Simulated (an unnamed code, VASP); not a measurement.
## Two plane-wave programs on Be4H7

```
Be H
1.0
     2.16578   -7.40805    0.00000
     2.16578    7.40805    0.00000
     0.00000    0.00000    4.66502
Be H
4 7
Direct
  0.09029 0.90971 0.50000
  0.90971 0.09029 0.50000
  0.19165 0.80835 0.00000
  0.80835 0.19165 0.00000
  0.00000 0.00000 0.50000
  0.13303 0.86697 0.76153
  0.13303 0.86697 0.23847
  0.86697 0.13303 0.76153
  0.86697 0.13303 0.23847
  0.00000 0.50000 0.00000
  0.50000 0.00000 0.00000
```

Alike in both runs: functional PBE; k mesh 10 × 10 × 8; occupations gaussian, width 0.1 eV; no spin polarisation.

The unnamed code relaxed the structure, and its values are those at the end. VASP's run is a single point on that final structure, the one shown.

|  | VASP | unnamed code |
| --- | --- | --- |
| version | VASP 6.6.1 | unnamed code |
| potentials or method | VASP PAW PBE potentials, release 64 (Be, H) | scalar-relativistic, plane waves, PAW |
| plane-wave cutoff (eV) | 600 | 420 |
| valence electrons in the cell | 15 | 15 |

```csv
,VASP,unnamed code,unnamed code less VASP
gap on the k mesh at the Fermi level (eV),none,none,-
pressure (GPa),0.0,0.0,-0.03
```

A gap of «none» marks a metal or a gap that the smearing closes. With one functional, cell and mesh, what is left measures potentials, basis and numerics.

Cost of the runs:

- unnamed code: 105 s of wall time on 1 thread of an Arm Neoverse V1, started by `dft run input.yaml --threads 1 --pin off --max-ram 2560MiB --backend cpu --events-out ev --progress --plain --runs-dir out`.

Each run was timed once on a host shared with other jobs, which can slow it. The unnamed code's time covers its whole relaxation, of 4 steps. The unnamed code was a development build.
